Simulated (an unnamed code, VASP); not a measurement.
## One calculation of CoSi2, two programs

```
Co Si
1.0
     0.00000    2.62333    2.62333
     2.62333    0.00000    2.62333
     2.62333    2.62333    0.00000
Co Si
1 2
Direct
  0.00000 0.00000 0.00000
  0.75000 0.75000 0.75000
  0.25000 0.25000 0.25000
```

Alike in both runs: task single point; functional BLYP; dispersion D4; k mesh 9 × 9 × 9; occupations tetrahedron; collinear spin; fixed moment 4 μB.

|  | VASP | unnamed code |
| --- | --- | --- |
| version | VASP 6.6.1 | unnamed code |
| potentials or method | VASP PAW PBE potentials, release 64 (Co_sv, Si) | unnamed-code PAW |
| plane-wave cutoff (eV) | 690 | 420 |
| valence electrons in the cell | 25 | 25 |

The unnamed code gave:

```
net moment per atom (μB)                                      : 1.33
size of the moment on the site where the two differ most (μB) : 2.09
```

Estimate VASP's values.

net moment per atom (μB): 1.33; size of the moment on the site where the two differ most (μB): 2.05.

VASP's potentials were made for PBE, not for BLYP. Site moments also hang on the region over which each program counts them.

Run times:

- unnamed code: 3 s of wall time on 2 threads of an Arm Neoverse V2, started by `dft run input.yaml --threads 2 --pin off --max-ram 5632MiB --backend cpu --events-out ev --progress --plain --runs-dir out`.

Each time is that of a single run on a host shared with other jobs, which can slow it. A time includes anything else that the run computed. The unnamed code was a development build. These times show the scale of the cost.
